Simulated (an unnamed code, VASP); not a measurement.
Al2Cu in VASP and in the unnamed code

Contents of INCAR:

```
SYSTEM = Al2Cu
ALGO     = Normal         ! electronic algorithm
DIPOL    = 0.5 0.5 0.455
EDIFF    = 1E-6           ! SCF threshold, eV
ENCUT    = 520            ! plane-wave cutoff, eV
GGA      = PE             ! functional
GGA_COMPAT= .FALSE.      
IDIPOL   = 3            
ISIF     = 2              ! what is computed and relaxed
ISMEAR   = 0              ! smearing method
LASPH    = .TRUE.         ! aspherical terms in the spheres
LCHARG   = .TRUE.         ! write CHGCAR
LDIPOL   = .TRUE.       
LELF     = .TRUE.         ! ELF
LREAL    = .FALSE.        ! projectors in reciprocal space
LVACPOTAV= .TRUE.       
LVHAR    = .TRUE.       
LWAVE    = .FALSE.        ! write WAVECAR
NBANDS   = 46             ! bands
NELM     = 120            ! most SCF steps
NELMDL   = -8           
PREC     = Accurate       ! precision mode
SIGMA    = 0.1            ! smearing width, eV
```

File KPOINTS:

```
k-points
0
G
  6 6 1
  0 0 0
```

File POSCAR:

```
Al2Cu
1.0
    4.8770000000      0.0000000000      0.0000000000
   -2.4385000000      4.2900168400      0.0000000000
    0.0000000000      0.0000000000     26.5235302631
Al Cu
8 4
Direct
    0.4081000000      0.8162000000      0.3204701605
    0.0919000000      0.1838000000      0.3204701605
    0.7500000000      0.5000000000      0.3716135523
    0.2500000000      0.5000000000      0.4310705765
    0.9018122572      0.8051419762      0.4818157435
    0.5806537330      0.1628012481      0.4834509097
    0.2493743493      0.5016339181      0.5311827093
    0.7352850013      0.4731831678      0.5855426575
    0.7500000000      0.0000000000      0.4013420597
    0.2500000000      0.0000000000      0.4013420597
    0.2499323949      0.0031270981      0.5638889759
    0.7503163464      0.0029550211      0.5638660663
```

Input for the unnamed code:

```yaml
crystal:
  lattice:
    - [4.877, 0.0, 0.0]
    - [-2.4385, 4.29001684, 0.0]
    - [0.0, 0.0, 26.5235302631]
  atoms:
    - { symbol: Al, position: [0.4081, 0.8162, 0.3204701605] }
    - { symbol: Al, position: [0.0919, 0.1838, 0.3204701605] }
    - { symbol: Al, position: [0.75, 0.5, 0.3716135523] }
    - { symbol: Cu, position: [0.75, 0.0, 0.4013420597] }
    - { symbol: Cu, position: [0.25, 0.0, 0.4013420597] }
    - { symbol: Al, position: [0.25, 0.5, 0.4310705765] }
    - { symbol: Al, position: [0.9018122572, 0.8051419762, 0.4818157435] }
    - { symbol: Al, position: [0.580653733, 0.1628012481, 0.4834509097] }
    - { symbol: Al, position: [0.2493743493, 0.5016339181, 0.5311827093] }
    - { symbol: Cu, position: [0.2499323949, 0.0031270981, 0.5638889759] }
    - { symbol: Cu, position: [0.7503163464, 0.0029550211, 0.5638660663] }
    - { symbol: Al, position: [0.7352850013, 0.4731831678, 0.5855426575] }
basis:
  ecutwfc: 600.0
  fft_grid_basis: typed
kpoints:
  mp_grid: { grid: [6, 6, 1] }
hamiltonian:
  xc: pbe
  pseudopotentials: { kind: paw }
scf:
  occupations: { method: gaussian, width: 0.1 }
output:
  forces: true
  eigenvalues: true
  write_density: true
  volumetric_format: npy
efield:
  axis: 3
  dipole_correction: true
  ramp_width: 0.04
```

Alike in both runs: task single point; functional PBE; k mesh 6 × 6 × 1; occupations gaussian, width 0.1 eV; no spin polarisation.

|  | VASP | unnamed code |
| --- | --- | --- |
| version | VASP 6.6.1 | unnamed code |
| potentials or method | VASP PAW PBE potentials, release 64 (Al, Cu), cutoff 520 eV | scalar-relativistic, plane waves, PAW |
| valence electrons in the cell | 68 | 100 |

The unnamed code gave:

| Quantity | Value |
| --- | --- |
| gap on the k mesh at the Fermi level (eV) | none |
| rms of the force components (eV/Å) | 0.257 |
| work function, face that differs most (eV) | 4.35 |

**Question.** Estimate VASP's values.

**Answer.** gap on the k mesh at the Fermi level (eV): none; rms of the force components (eV/Å): 0.255; work function, face that differs most (eV): 4.35.

A gap of «none» marks a metal or a gap that the smearing closes. VASP's potentials hold 68 valence electrons a cell and the unnamed code's 100, so a difference there can come from the potentials and not from the codes.

How long it took:

|  | VASP | unnamed code |
| --- | --- | --- |
| wall time | not given | 17 s |
| run on | 1 core | 2 threads |
| processor | AMD EPYC 7R13 | AMD EPYC 9R45 (Zen 5) |
| launch command | `mpirun -np 1 vasp_std > vasp.out` | `dft run input.yaml --threads 2 --pin off --max-ram 4423MiB --backend cpu --events-out ev --progress --plain --runs-dir out` |

Each run was timed once on a shared host, so it is rough. A time includes anything else that the run computed. The unnamed code was a development build.
